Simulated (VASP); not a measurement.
Runs of VASP 6.6.1 on MgSe. The structure is that of space group F-43m (No. 216), or close to it. The cells are those of the table. 

```tsv
cell	gap on the mesh (eV)	pressure (GPa)
a = 4.236 Å, angles 60.0°, 2 atoms	2.30	-2.6
a = 4.272 Å, angles 60.0°, 2 atoms	2.19	-3.6
a = 4.308 Å, angles 60.0°, 2 atoms	2.09	-4.4
a = 4.123 Å, angles 60.0°, 2 atoms	2.65	(b)
a = 4.161 Å, angles 60.0°, 2 atoms	2.52	-0.2
a = 4.199 Å, angles 60.0°, 2 atoms	2.41	-1.5
a = 4.084 Å, angles 60.0°, 2 atoms	(a)	3.0
```

Alike in all rows: task single point; level slater exchange, lda correlation; potentials or basis VASP PAW PBE potentials, release 64 (Mg, Se); no spin polarisation; k mesh 5 × 5 × 5; cutoff (eV) 600; smearing gaussian 0.01 eV.

**Question.** Fill in the values left out.

**Answer.** (a) 2.78; (b) 1.3.

Caveats: the PAW data sets were made with another functional, which shifts forces and pressure a little; the cell stands under tension (at least some runs); the cell stands under pressure (at least some runs).

A k mesh can miss the band edges, and the runs leave out spin-orbit coupling on Se.

Time and hardware: 6 timed runs behind this (inputs of 2 atoms) took 7.7 to 9.8 s of wall time each (median 9.1 s), on one MPI rank of AMD EPYC 7R13 (Zen 3). Launch command: `mpirun -np 1 vasp_std > vasp.out`. The hosts were shared with other jobs.
